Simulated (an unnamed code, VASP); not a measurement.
**CoO in VASP and in the unnamed code**

```
CELL_PARAMETERS angstrom
1.50547 -0.86918 4.87985
-1.50547 -0.86918 4.87985
0.00000 -3.47673 4.87985
ATOMIC_POSITIONS crystal
Co 0.00000 0.00000 0.00000
Co 0.00000 0.00000 0.50000
O 0.50000 0.50000 0.75000
O 0.50000 0.50000 0.25000
```

Alike in both runs: task single point; functional PBE; k mesh 12 × 12 × 6; occupations gaussian, width 0.02 eV; collinear spin; Hubbard terms Co d U = 3.32 eV.

|  | VASP | unnamed code |
| --- | --- | --- |
| version | VASP 6.6.1 | unnamed code |
| potentials or method | VASP PAW PBE potentials, release 64 (Co, O) | scalar-relativistic, plane waves, PAW |
| plane-wave cutoff (eV) | 520 | 420 |
| valence electrons in the cell | 30 | 46 |

```csv
,VASP,unnamed code,unnamed code less VASP
pressure (GPa),0.1,7.8,+7.71
net moment per atom (μB),0.00,0.00,0.000
size of the moment on the site where the two differ most (μB),2.65,2.52,-0.126
```

Site moments also hang on the region over which each program counts them. The programs project onto different local orbitals, so the same U acts differently, and such runs can settle in different states. VASP's potentials hold 30 valence electrons a cell and the unnamed code's 46, so a difference there can come from the potentials and not from the codes.

The k mesh is coarse, so the values compare programs but aren't converged.
